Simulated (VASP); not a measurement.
Write the native input for VASP 6.6.1 that does the following.

```yaml
Task: single point
Functional: PBE
Potentials_or_basis: VASP PAW PBE potentials, release 64 (Ba_sv, Al)
Cutoff: 520 eV
k_mesh: 4 × 4 × 4
Occupations: gaussian, width 0.1 eV
Spin: no spin polarisation
Dipole_correction: no
Further_INCAR_settings: ALGO = Normal; EDIFF = 1e-06; NBANDS = 32
```

The structure of Ba2Al lies in POSCAR:

```
Ba2Al
1.0
    0.0000000000      4.5003009164      4.5003009164
    4.5003009164      0.0000000000      4.5003009164
    4.5003009164      4.5003009164      0.0000000000
Ba Al
4 2
Direct
    0.6250000000      0.6250000000      0.6250000000
    0.1250000000      0.6250000000      0.6250000000
    0.6250000000      0.6250000000      0.1250000000
    0.6250000000      0.1250000000      0.6250000000
    0.0000000000      0.0000000000      0.0000000000
    0.2500000000      0.2500000000      0.2500000000
```

One way to write it, as run:

INCAR

```
SYSTEM = Ba2Al
PREC     = Accurate       ! precision mode
ENCUT    = 520            ! plane-wave cutoff, eV
EDIFF    = 1E-6           ! SCF threshold, eV
ISMEAR   = 0              ! smearing method
SIGMA    = 0.1            ! smearing width, eV
LREAL    = .False.        ! projectors in reciprocal space
LASPH    = .True.         ! aspherical terms in the spheres
NELM     = 60             ! most SCF steps
ALGO     = Normal         ! electronic algorithm
ISIF     = 2              ! what is computed and relaxed
LWAVE    = .False.        ! write WAVECAR
LCHARG   = .False.        ! write CHGCAR
GGA      = PE             ! functional
NBANDS   = 32             ! bands
```

KPOINTS

```
Automatic mesh
0
Gamma
  4 4 4
  0 0 0
```

Potentials or basis: VASP PAW PBE potentials, release 64 (Ba_sv, Al).

The run is started by

```console
$ cat potpaw_PBE.64/Ba_sv/POTCAR potpaw_PBE.64/Al/POTCAR > POTCAR
$ mpirun -np 1 vasp_std > vasp.out
```

Results of the run:

```json
{"Pressure": "10.6 GPa", "Band gap on the k mesh": "zero (bands 23 and 24 overlap by 0.71 eV)"}
```

Caveat: the cell stands under pressure; spin-orbit coupling is left out, which moves the levels of the heavy elements.

Run time: 53 s on 1 thread of Intel(R) Xeon(R) Platinum 8259CL CPU @ 2.50GHz (Skylake/Cascade Lake), with other jobs on the host, peak memory 0.33 GiB.
